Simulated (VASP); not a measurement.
# Hf (Im-3m) in VASP: a series of runs, part 2 of 2

VASP 6.6.1.

## Step 3: Relaxation of cell and atoms, LDA, target pressure 45 GPa, at which the enthalpy is minimised

Contents of INCAR:

```
ALGO     = Normal         # electronic algorithm
EDIFF    = 1E-7           # SCF threshold, eV
EDIFFG   = -0.01          # ionic threshold
ENCUT    = 500            # plane-wave cutoff, eV
GGA      = CA             # functional
GGA_COMPAT= F            
IBRION   = 2              # ionic algorithm
ISIF     = 3              # what is computed and relaxed
ISMEAR   = 0              # smearing method
LASPH    = T              # aspherical terms in the spheres
LCHARG   = F              # write CHGCAR
LREAL    = F              # projectors in reciprocal space
LWAVE    = F              # write WAVECAR
NELM     = 120            # most SCF steps
NELMIN   = 4            
NSW      = 80             # ionic steps
PREC     = Accurate       # precision mode
PSTRESS  = 450.0        
SIGMA    = 0.05           # smearing width, eV
```

Contents of KPOINTS:

```
k-points
0
Gamma
  18 18 18
```

Contents of POSCAR:

```
Hf
1.0
   -1.6126730399      1.6126730399      1.6126730399
    1.6126730399     -1.6126730399      1.6126730399
    1.6126730399      1.6126730399     -1.6126730399
Hf
1
Direct
    0.0000000000      0.0000000000      0.0000000000
```

Potentials or basis: VASP PAW LDA potentials, release 64 (Hf_pv).

Launch:

```
> cat potpaw_LDA.64/Hf_pv/POTCAR > POTCAR
> mpirun -np 1 vasp_std > vasp.out
```

OUTCAR:

```text
EDIFF = 1E-7
   EDIFFG = -0.01
   ENCUT = 500
   GGA = CA
   IBRION = 2
   ISIF = 3
   ISMEAR = 0
   LASPH = T
   LREAL = F
   NELM = 120
   NELMIN = 4
   NSW = 80
   PREC = Accurate
   PSTRESS = 450.0

 ion  position               nearest neighbor table
   1  0.000  0.000  0.000-

  LATTYP: Found a body centered cubic cell.
 ALAT       =     3.2253460798

  Lattice vectors:

 A1 = (  -1.6126730399,   1.6126730399,   1.6126730399)
 A2 = (   1.6126730399,  -1.6126730399,   1.6126730399)
 A3 = (   1.6126730399,   1.6126730399,  -1.6126730399)

Analysis of symmetry for initial positions (statically):
=====================================================================
 Subroutine PRICEL returns:
 Original cell was already a primitive cell.

 Routine SETGRP: Setting up the symmetry group for a
 body centered cubic supercell.

 Subroutine GETGRP returns: Found 48 space group operations
 (whereof 48 operations were pure point group operations)
 out of a pool of 48 trial point group operations.

The static configuration has the point symmetry O_h .

Analysis of symmetry for dynamics (positions and initial velocities):
=====================================================================
 Subroutine PRICEL returns:
 Original cell was already a primitive cell.

 Routine SETGRP: Setting up the symmetry group for a
 body centered cubic supercell.

 Subroutine GETGRP returns: Found 48 space group operations
 (whereof 48 operations were pure point group operations)
 out of a pool of 48 trial point group operations.

The dynamic configuration has the point symmetry O_h .

 Subroutine INISYM returns: Found 48 space group operations
 (whereof 48 operations are pure point group operations),
 and found     1 'primitive' translations

----------------------------------------------------------------------------------------

                                     Primitive cell

  volume of cell :      16.7764

  direct lattice vectors                    reciprocal lattice vectors
    -1.612673040  1.612673040  1.612673040     0.000000000  0.310044248  0.310044248
     1.612673040 -1.612673040  1.612673040     0.310044248  0.000000000  0.310044248
     1.612673040  1.612673040 -1.612673040     0.310044248  0.310044248  0.000000000

  length of vectors
     2.793231641  2.793231641  2.793231641     0.438468781  0.438468781  0.438468781

  position of ions in fractional coordinates (direct lattice)
     0.000000000  0.000000000  0.000000000

  ion indices of the primitive-cell ions
   primitive index   ion index
                 1           1

----------------------------------------------------------------------------------------

 KPOINTS: k-points

Automatic generation of k-mesh.
 Grid dimensions read from file:
 generate k-points for:   18   18   18

 Generating k-lattice:

  Cartesian coordinates                     Fractional coordinates (reciprocal lattice)
     0.000000000  0.017224680  0.017224680     0.055555556  0.000000000  0.000000000
     0.017224680  0.000000000  0.017224680     0.000000000  0.055555556  0.000000000
     0.017224680  0.017224680  0.000000000     0.000000000  0.000000000  0.055555556

  Length of vectors
     0.024359377  0.024359377  0.024359377

  Shift w.r.t. Gamma in fractional coordinates (k-lattice)
     0.000000000  0.000000000  0.000000000

 Subroutine IBZKPT returns following result:
 ===========================================

 Found    195 irreducible k-points:

 Following reciprocal coordinates:
            Coordinates               Weight
  0.000000  0.000000  0.000000      1.000000
  0.055556  0.000000  0.000000     12.000000
  0.111111  0.000000  0.000000     12.000000
  0.166667  0.000000  0.000000     12.000000
  0.222222  0.000000  0.000000     12.000000
  0.277778  0.000000  0.000000     12.000000
[... 16 lines left out ...]
  0.333333  0.111111 -0.000000     48.000000
  0.388889  0.111111 -0.000000     48.000000
 [... further k-points ...]
   k-points           NKPTS =    195   k-points in BZ     NKDIM =    195   number of bands    NBANDS=      9
   number of dos      NEDOS =    301   number of ions     NIONS =      1
   total plane-waves  NPLWV =   8000
   dimension x,y,z NGX =    20 NGY =   20 NGZ =   20
   dimension x,y,z NGXF=    40 NGYF=   40 NGZF=   40
   ions per type =               1
   NGX,Y,Z   is equivalent  to a cutoff of  11.90, 11.90, 11.90 a.u.
   NGXF,Y,Z  is equivalent  to a cutoff of  23.81, 23.81, 23.81 a.u.
 SYSTEM =  unknown system
   PREC   = accura    normal or accurate (medium, high low for compatibility)
   ISTART =      0    job   : 0-new  1-cont  2-samecut
   ICHARG =      2    charge: 1-file 2-atom 10-const
   ISPIN  =      1    spin polarized calculation?
   LNONCOLLINEAR =      F non collinear calculations
   LSORBIT =      F    spin-orbit coupling
   LASPH  =      T    aspherical Exc in radial PAW
   ENCUT  =  500.0 eV  36.75 Ry    6.06 a.u.   5.09  5.09  5.09*2*pi/ulx,y,z
   NELM   =    120;   NELMIN=  4; NELMDL= -5     # of ELM steps
   EDIFF  = 0.1E-06   stopping-criterion for ELM
   LREAL  =      F    real-space projection
   EDIFFG = -.1E-01   stopping-criterion for IOM
   NSW    =     80    number of steps for IOM
   IBRION =      2    ionic relax: 0-MD 1-quasi-New 2-CG
   NFREE  =      1    steps in history (QN), initial steepest desc. (CG)
   ISIF   =      3    stress and relaxation
   ISYM   =      2    0-nonsym 1-usesym 2-fastsym
   POTIM  = 0.5000    time-step for ionic-motion
   TEBEG  =    0.0;   TEEND  =   0.0 temperature during run
   PSTRESS=  450.0 pullay stress
   NELECT =      10.0000    total number of electrons
   NUPDOWN=      -1.0000    fix difference up-down
   EMIN   =  10.00;   EMAX   =-10.00  energy-range for DOS
   EFERMI =   0.00;   METHOD = LEGACY
   ISMEAR =     0;   SIGMA  =   0.05  broadening in eV -4-tet -1-fermi 0-gaus
   EFERMI_NEDOS =   21; number of points for ismear=-14 and -15
   IALGO  =     38    algorithm
   IMIX   =      4    mixing-type and parameters
     AMIX     =   0.40;   BMIX     =  1.00
     AMIX_MAG =   1.60;   BMIX_MAG =  1.00
  volume/ion in A,a.u.               =      16.78       113.21
  Fermi-wavevector in a.u.,A,eV,Ry     =   1.377765  2.603598 25.827077  1.898237
  Thomas-Fermi vector in A             =   2.502888
   LORBIT       =      0    0 simple, 1 ext, 2 COOP (PROOUT), +10 PAW based schemes
   GGA     = CA    functional components
   LHFCALC =     F    Hartree Fock is set to
   AEXX    =    0.0000 exact exchange contribution
   IVDW    =     0    specifies the selected vdW correction
   LEPSILON=     F    determine dielectric tensor
   LRPA    =     F    only Hartree local field effects (RPA)
 conjugate gradient relaxation of ions
 non-spin polarized calculation
 Gauss-broadening in eV      SIGMA  =   0.05
  energy-cutoff  :      500.00
  volume of cell :       16.78
 maximum number of plane-waves:       440
   NGX = 11   NGY = 11   NGZ = 11

--------------------------------------- Ionic step        1  -------------------------------------------

 number of electron      10.0000000 magnetization

 number of electron       9.9999999 magnetization

 Free energy of the ion-electron system (eV)
  ---------------------------------------------------
  ext. energy  EPLUGINS =         0.00000000
  ---------------------------------------------------
  free energy    TOTEN  =       -10.24999239 eV

  energy without entropy =      -10.24905442  energy(sigma->0) =      -10.24952340

------------------------ aborting loop because EDIFF is reached ----------------------------------------

  FORCE on cell =-STRESS in cart. coord.  units (eV):
  Direction    XX          YY          ZZ          XY          YZ          ZX
  --------------------------------------------------------------------------------------
  -------------------------------------------------------------------------------------
  Total        3.1830778      3.1830778      3.1830778      0.0000000      0.0000000     -0.0000000
  in kB      303.9897032    303.9897032    303.9897032      0.0000000      0.0000000     -0.0000000
  external PRESSURE =    -146.0102968 kB  Pullay stress =     450.0000000 kB
[... 98 lines left out ...]
--------------------------------------- Ionic step        4  -------------------------------------------

 number of electron       9.9999999 magnetization

 Free energy of the ion-electron system (eV)
  ---------------------------------------------------
  ext. energy  EPLUGINS =         0.00000000
  ---------------------------------------------------
  free energy    TOTEN  =       -10.02360881 eV

  energy without entropy =      -10.02264301  energy(sigma->0) =      -10.02312591

 E-fermi :   7.1344     XC(G=0): -13.1455

 val. band max:        7.1140612243   @ k =  -0.3889  -0.3889   0.0556
 cond. band min:       7.1344853165   @ k =   0.2222   0.1667   0.0000
 fundamental gap:      0.0204240922
 Fermi energy:         7.1344433930

 k-point     1 :       0.0000    0.0000    0.0000
  band No.  band energies     occupation
      1     -21.1992      2.00000
      2     -21.1992      2.00000
      3     -21.1992      2.00000
      4      -0.7195      2.00000
      5       8.7339      0.00000
      6       8.7339      0.00000
      7       8.7339      0.00000
      8      12.6626      0.00000
      9      12.6626      0.00000
[... 265 lines left out ...]
 k-point    24 :       0.3889    0.1111   -0.0000
  band No.  band energies     occupation
      1     -23.4944      2.00000
      2     -22.0297      2.00000
      3     -21.3437      2.00000
      4       3.0492      2.00000
      5       5.9201      2.00000
      6       9.2079      0.00000
      7      12.5392      0.00000
      8      14.3734      0.00000
      9      18.1454      0.00000

 [... further k-points ...]
[... 5 lines left out ...]
  --------------------------------------------------------------------------------------
  -------------------------------------------------------------------------------------
  Total        4.4349398      4.4349398      4.4349398      0.0000000      0.0000000     -0.0000000
  in kB      449.5651974    449.5651974    449.5651974      0.0000000      0.0000000     -0.0000000
  external PRESSURE =      -0.4348026 kB  Pullay stress =     450.0000000 kB
[... 20 lines left out ...]
  energy  without entropy=      -10.0226430076  energy(sigma->0) =      -10.02312591

  enthalpy is  TOTEN    =        -5.5843797084 eV   P V=        4.4392291013

 reached required accuracy - stopping structural energy minimisation
```

Wall time 52 s (1 thread of AMD EPYC (Zen 3), shared host); peak memory 0.12 GiB.

Results:

```yaml
Free_energy: -10.0236 eV
Relaxed_volume: 15.81 Å³/atom
Relaxed_cell: a = 2.738 Å, b = 2.738 Å, c = 2.738 Å, α = 109.47°, β = 109.47°, γ = 109.47°
Space_group_after_relaxing_to_0.1_Å: Im-3m (No. 229)
Energy_change_on_relaxing_the_run_minimises_the_enthalpy: +226.4 meV/atom
Ionic_steps: 4
Pressure_after_relaxing: 45.0 GPa
Band_gap_on_the_k_mesh: zero (bands 5 and 6 overlap by 2.71 eV)
```

The path:
| step | energy change (eV) | largest force (eV/Å) | pressure (GPa) | volume (Å³) |
| --- | --- | --- | --- | --- |
| 1 | 0.0000 | 0.0000 | 30.40 | 16.78 |
| 2 | 1.3031 | 0.0000 | 100.00 | 13.33 |
| 3 | 0.2115 | 0.0000 | 44.06 | 15.86 |
| 4 | 0.2264 | 0.0000 | 44.96 | 15.81 |

Final structure:
```xyz
1
Lattice="-1.5809 1.5809 1.5809 1.5809 -1.5809 1.5809 1.5809 1.5809 -1.5809" Properties=species:S:1:pos:R:3 pbc="T T T"
Hf    3.1619    0.0000    0.0000
```

Levels at points of the mesh, in eV from the Fermi level:
| k point | band 3 | band 4 | band 5 | band 6 | band 7 | band 8 |
| --- | --- | --- | --- | --- | --- | --- |
| (0.00, 0.00, 0.00) | -28.33 | -7.85 | 1.60 | 1.60 | 1.60 | 5.53 |
| (0.50, 0.00, 0.00) | -28.37 | -4.65 | -1.41 | 3.35 | 5.67 | 7.04 |
| (0.50, 0.50, 0.50) | -29.96 | -4.47 | -4.47 | 9.70 | 9.70 | 9.70 |

Caveat: the cell is relaxed towards a set pressure, so the run minimises the enthalpy, not the energy; spin-orbit coupling is left out, which moves the levels of the heavy elements.

## Step 4: Single point, LDA

This run uses another cell than the first one, of 18.21 Å³/atom.

Contents of INCAR:

```
SYSTEM = Hf
ALGO = Normal
EDIFF = 1E-6
ENCUT = 500
GGA = CA
GGA_COMPAT = .FALSE.
ISIF = 2
ISMEAR = 0
LASPH = .TRUE.
LCHARG = .TRUE.
LELF = .TRUE.
LREAL = .FALSE.
LVHAR = .TRUE.
LWAVE = .FALSE.
NBANDS = 11
NELM = 120
PREC = Accurate
SIGMA = 0.05
```

Contents of KPOINTS:

```
k-points
0
G
  18 18 18
  0 0 0
```

Contents of POSCAR:

```
Hf
1.0
   -1.6572452869      1.6572452869      1.6572452869
    1.6572452869     -1.6572452869      1.6572452869
    1.6572452869      1.6572452869     -1.6572452869
Hf
1
Direct
    0.0000000000      0.0000000000      0.0000000000
```

Potentials or basis: VASP PAW LDA potentials, release 64 (Hf_pv).

Launch:

```
> cat potpaw_LDA.64/Hf_pv/POTCAR > POTCAR
> mpirun -np 1 vasp_std > vasp.out
```

OUTCAR:

```text
SYSTEM = Hf
   EDIFF = 1E-6
   ENCUT = 500
   GGA = CA
   ISIF = 2
   ISMEAR = 0
   LASPH = .TRUE.
   LREAL = .FALSE.
   NELM = 120
   PREC = Accurate

 ion  position               nearest neighbor table
   1  0.000  0.000  0.000-

  LATTYP: Found a body centered cubic cell.
 ALAT       =     3.3144905738

  Lattice vectors:

 A1 = (  -1.6572452869,   1.6572452869,   1.6572452869)
 A2 = (   1.6572452869,  -1.6572452869,   1.6572452869)
[... 507 lines left out ...]
      2     -23.4655      2.00000
      3     -22.9991      2.00000
      4       2.3334      2.00000
      5       5.1058      2.00000
      6       7.2982      0.00000
      7      10.7459      0.00000
      8      12.2696      0.00000
      9      15.4248      0.00000
     10      18.4674      0.00000
     11      18.9322      0.00000

 [... further k-points ...]
[... 5 lines left out ...]
  --------------------------------------------------------------------------------------
  -------------------------------------------------------------------------------------
  Total        1.7381786      1.7381786      1.7381786     -0.0000000     -0.0000000      0.0000000
  in kB      152.9623756    152.9623756    152.9623756     -0.0000000     -0.0000000      0.0000000
  external PRESSURE =     152.9623756 kB  Pullay stress =       0.0000000 kB

 VOLUME and BASIS-vectors are now :
 -----------------------------------------------------------------------------
  energy-cutoff  :      500.00
  volume of cell :       18.21
      direct lattice vectors                 reciprocal lattice vectors
    -1.657245287  1.657245287  1.657245287     0.000000000  0.301705489  0.301705489
     1.657245287 -1.657245287  1.657245287     0.301705489  0.000000000  0.301705489
     1.657245287  1.657245287 -1.657245287     0.301705489  0.301705489  0.000000000

 POSITION                                       TOTAL-FORCE (eV/Angst)
 -----------------------------------------------------------------------------------
      0.00000      0.00000      0.00000        -0.000000      0.000000      0.000000
 -----------------------------------------------------------------------------------
    total drift:                               -0.000000      0.000000     -0.000000

  FREE ENERGIE OF THE ION-ELECTRON SYSTEM (eV)
  ---------------------------------------------------
  free  energy   TOTEN  =       -10.4501242173 eV

  energy  without entropy=      -10.4486451180  energy(sigma->0) =      -10.44938467
```

OSZICAR:

```text
N       E                     dE             d eps       ncg     rms          rms(c)
DAV:   1     0.118381393544E+02    0.11838E+02   -0.56804E+03  4370   0.839E+02
DAV:   2    -0.103466222810E+02   -0.22185E+02   -0.21432E+02  5325   0.154E+02
DAV:   3    -0.107048781706E+02   -0.35826E+00   -0.35614E+00  5297   0.137E+01
DAV:   4    -0.107058141976E+02   -0.93603E-03   -0.93584E-03  4784   0.833E-01
DAV:   5    -0.107058174457E+02   -0.32481E-05   -0.32477E-05  5165   0.436E-02    0.477E+01
DAV:   6    -0.105195510446E+02    0.18627E+00   -0.14743E-01  4920   0.275E+00    0.280E+01
DAV:   7    -0.104524710940E+02    0.67080E-01   -0.20974E-01  4881   0.318E+00    0.131E+00
DAV:   8    -0.104501059727E+02    0.23651E-02   -0.12207E-02  4737   0.791E-01    0.155E-01
DAV:   9    -0.104501234605E+02   -0.17488E-04   -0.14938E-04  5060   0.102E-01    0.344E-02
DAV:  10    -0.104501242173E+02   -0.75680E-06   -0.74336E-06  4784   0.207E-02
   1 F= -.10450124E+02 E0= -.10449385E+02  d E =-.147910E-02
```

It took 32 s on 1 thread of AMD EPYC (Zen 3), shared host; peak memory 0.13 GiB.

Results:

| Property | Result |
| --- | --- |
| Free energy | -10.4501 eV |
| Pressure | 15.3 GPa |
| Band gap on the k mesh | zero (bands 5 and 6 overlap by 2.47 eV) |

Caveat: the cell stands under pressure; spin-orbit coupling is left out, which moves the levels of the heavy elements.

## Step 5: Overview

| task | cell | gap on the mesh (eV) | pressure (GPa) |
| --- | --- | --- | --- |
| single point | a = 2.793 Å, angles 109.5°, 1 atom | none | 30.5 |
| relaxation of cell and atoms | relaxed to 45 GPa from a = 2.793 Å, angles 109.5°, 1 atom | none | 45.0 |
| single point | a = 2.870 Å, angles 109.5°, 1 atom | none | 15.3 |

Alike in all rows: level LDA; potentials or basis VASP PAW LDA potentials, release 64 (Hf_pv); no spin polarisation; k mesh 18 × 18 × 18; cutoff (eV) 500; smearing gaussian 0.05 eV.

Caveats: spin-orbit coupling is left out, which moves the levels of the heavy elements; the cell stands under pressure (at least some runs); the cell is relaxed towards a set pressure, so the run minimises the enthalpy, not the energy (at least some runs).

Total energies depend on the potentials used, so only differences within one code and one set of settings carry meaning.

The gap in the log of VASP goes by the Fermi energy; the results here count the filled bands.